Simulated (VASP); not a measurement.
**MoSe2: single point with PBE**

The system is MoSe2, a slab with vacuum.

```
CELL_PARAMETERS angstrom
3.31970 0.00000 0.00000
-1.65985 2.87495 0.00000
0.00000 0.00000 26.67527
ATOMIC_POSITIONS crystal
Se 0.33333 0.66667 0.43744
Se 0.33333 0.66667 0.56256
Mo 0.66667 0.33333 0.50000
```

| Item | Value |
| --- | --- |
| Program | VASP 6.6.1 |
| Task | single point |
| Functional | PBE |
| Potentials or basis | VASP PAW PBE potentials, release 64 (Se, Mo_sv) |
| Cutoff | 400 eV |
| k mesh | 9 × 9 × 1 |
| Occupations | gaussian, width 0.02 eV |
| Spin | no spin polarisation |

```json
{"Largest force": "0.039 eV/Å", "Band gap on the k mesh": "1.45 eV"}
```

Forces on the atoms (eV/Å):
```
Se   0.000  0.000 -0.039
Se   0.000  0.000  0.039
Mo   0.000  0.000  0.000
```

Levels at points of the mesh, in eV from the valence-band top:
```
           k point  band 11  band 12  band 13  band 14  band 15  band 16
(0.00, 0.00, 0.00)    -1.15    -1.15    -0.25     2.83     2.83     3.07
```

Run time: 65 s on 1 thread of Intel Xeon 8481C (shared host), peak memory 0.32 GiB.
